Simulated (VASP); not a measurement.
Here is a VASP 6.6.1 calculation.

The input INCAR:

```
ALGO = Normal
EDIFF = 1E-6
ENCUT = 520
GGA = CA
ISIF = 2
ISMEAR = 0
LASPH = T
LCHARG = F
LREAL = F
LWAVE = F
NBANDS = 36
NELM = 100
PREC = Accurate
SIGMA = 0.1
```

The input KPOINTS:

```
k-points
0
Gamma
  6 6 2
```

Contents of POSCAR:

```
Sn
1.0
    2.9813332918     -3.5325183805      0.0000000000
    2.9813332918      3.5325183805      0.0000000000
    0.0000000000      0.0000000000      5.5356158976
Sn
4
Direct
    0.0471073855      0.9528926145      0.7500000000
    0.5471073855      0.4528926145      0.2500000000
    0.9528926145      0.0471073855      0.2500000000
    0.4528926145      0.5471073855      0.7500000000
```

Potentials or basis: VASP PAW LDA potentials, release 64 (Sn_d).

The run is started by

```bash
$ cat potpaw_LDA.64/Sn_d/POTCAR > POTCAR
$ mpirun -np 1 vasp_std > vasp.out
```

(1) What does it give for the pressure?

(2) What does it give for the band gap on the k mesh?

(3) Estimate the largest force.

Answers

(1) -0.1 GPa.

(2) zero (bands 28 and 29 overlap by 2.10 eV).

(3) 0.017 eV/Å.

Caveat: the k points lie up to 0.57 Å⁻¹ apart, too coarse for converged energies and pressures of a metal; spin-orbit coupling is left out, which moves the levels of the heavy elements.

The LDA single point behind this (4 atoms in its input) took 54 s on one MPI rank of Intel Xeon 6975P-C (Granite Rapids). The host was shared with other jobs, which can slow a run.
